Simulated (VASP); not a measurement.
Input of a VASP 6.6.1 run:

File INCAR:

```
SYSTEM = Eu
  ALGO = Normal
  EDIFF = 1E-6
  ENCUT = 520
  GGA = CA
  ISIF = 2
  ISMEAR = -1
  ISPIN = 2
  LASPH = .TRUE.
  LCHARG = .FALSE.
  LMAXMIX = 6
  LORBIT = 11
  LREAL = .FALSE.
  LWAVE = .FALSE.
  MAGMOM = 7 7
  NBANDS = 28
  NELM = 150
  PREC = Accurate
  SIGMA = 0.08
```

KPOINTS

```
k-points
0
G
  10 10 5
  0 0 0
```

The input POSCAR:

```
Eu
1.0
    1.9423245728     -3.3843264615      0.0000000000
    1.9423245728      3.3843264615      0.0000000000
    0.0000000000      0.0000000000      6.1669183338
Eu
2
Direct
    0.8368671400      0.1631328600      0.7500000000
    0.1631328600      0.8368671400      0.2500000000
```

Potentials or basis: VASP PAW PBE potentials, release 64 (Eu).

Run with:

```sh
$ cat potpaw_PBE.64/Eu/POTCAR > POTCAR
$ mpirun -np 1 vasp_std > vasp.out
```

(1) Estimate the site moments.

(2) What does it give for the largest force?

Answers

(1) Eu +6.72 μB.

(2) 0.022 eV/Å.

Caveat: the PAW data sets were made with another functional, which shifts forces and pressure a little.

Timing: the LDA single point behind this (2 atoms in its input) took 10 min of wall time on one MPI rank of Intel Xeon (Emerald Rapids). The host was shared with other jobs.
